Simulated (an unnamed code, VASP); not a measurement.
# CdTe in VASP and in the unnamed code

Contents of INCAR:

```
PREC     = Accurate       # precision mode
ENCUT    = 400            # plane-wave cutoff, eV
EDIFF    = 1E-8           # SCF threshold, eV
ISMEAR   = -1             # smearing method
SIGMA    = 0.05           # smearing width, eV
LREAL    = False          # projectors in reciprocal space
LASPH    = True           # aspherical terms in the spheres
NELM     = 120            # most SCF steps
ALGO     = Normal         # electronic algorithm
ISIF     = 2              # what is computed and relaxed
LWAVE    = False          # write WAVECAR
LCHARG   = False          # write CHGCAR
GGA      = PS             # functional
LEFG     = True         
NBANDS   = 26             # bands
GGA_COMPAT= False
```

KPOINTS

```
Automatic mesh
0
Gamma
  9 9 6
```

POSCAR

```
CdTe
1.0
    3.0959439100     -3.1255550900      0.0000000000
    3.0959439100      3.1255550900      0.0000000000
    0.0000000000      0.0000000000      6.0906520000
Cd Te
2 2
Direct
    0.2770300000      0.7229700000      0.7500000000
    0.7229700000      0.2770300000      0.2500000000
    0.7661370000      0.2338630000      0.7500000000
    0.2338630000      0.7661370000      0.2500000000
```

Input for the unnamed code:

```yaml
crystal:
  lattice:
    - [3.09594391, -3.12555509, 0.0]
    - [3.09594391, 3.12555509, 0.0]
    - [0.0, 0.0, 6.090652]
  atoms:
    - { symbol: Cd, position: [0.27703, 0.72297, 0.75] }
    - { symbol: Cd, position: [0.72297, 0.27703, 0.25] }
    - { symbol: Te, position: [0.766137, 0.233863, 0.75] }
    - { symbol: Te, position: [0.233863, 0.766137, 0.25] }
kpoints:
  mp_grid: { grid: [9, 9, 6] }
scf:
  occupations: { method: fermi_dirac, width: 0.05 }
hamiltonian:
  xc: pbesol
  pseudopotentials: { kind: all_electron, datasets: crystal }
output:
  forces: true
  stress: true
  eigenvalues: true
  efg: { contact_densities: true }
```

Change from the starting cell: equal xx and yy strain of +1 %, crystal datasets.

Alike in both runs: task electric field gradients; functional PBEsol; k mesh 9 × 9 × 6; occupations fermi-dirac, width 0.05 eV; no spin polarisation.

```csv
,VASP,unnamed code
version,VASP 6.6.1,unnamed code
potentials or method,"VASP PAW PBE potentials, release 64 (Cd, Te), cutoff 400 eV","all-electron PAW with datasets made for the crystal, scalar-relativistic"
```

VASP gave:

| Quantity | Value |
| --- | --- |
| pressure (GPa) | -4.1 |
| traceless stress, the component that is largest in VASP (GPa) | 0.45 |
| rms of the force components (eV/Å) | 0.030 |
| size of Vzz on the site where it differs most (V/Å²) | 16.6 |

Problem. Which values does the unnamed code return?

Solution. Pressure (GPa): -3.9; traceless stress, the component that is largest in VASP (GPa): 0.44; rms of the force components (eV/Å): 0.032; size of Vzz on the site where it differs most (V/Å²): 17.9.

VASP's potentials were made for PBE, not for PBEsol. Atom by atom the forces differ by 0.003 eV/Å (rms over components). The unnamed code ran all-electron here, and VASP with PAW potentials.

Spin-orbit coupling is off throughout.

Cost of the runs:

- unnamed code: 14 s of wall time on 1 thread of an Intel Xeon 6975P-C (Granite Rapids), started by `dft run input.yaml --threads 1 --pin off --max-ram 6144MiB --backend cpu --events-out ev --progress --plain --runs-dir out`.

Each run was timed once on a host shared with other jobs, which can slow it. A time includes anything else that the run computed. The unnamed code was a development build.
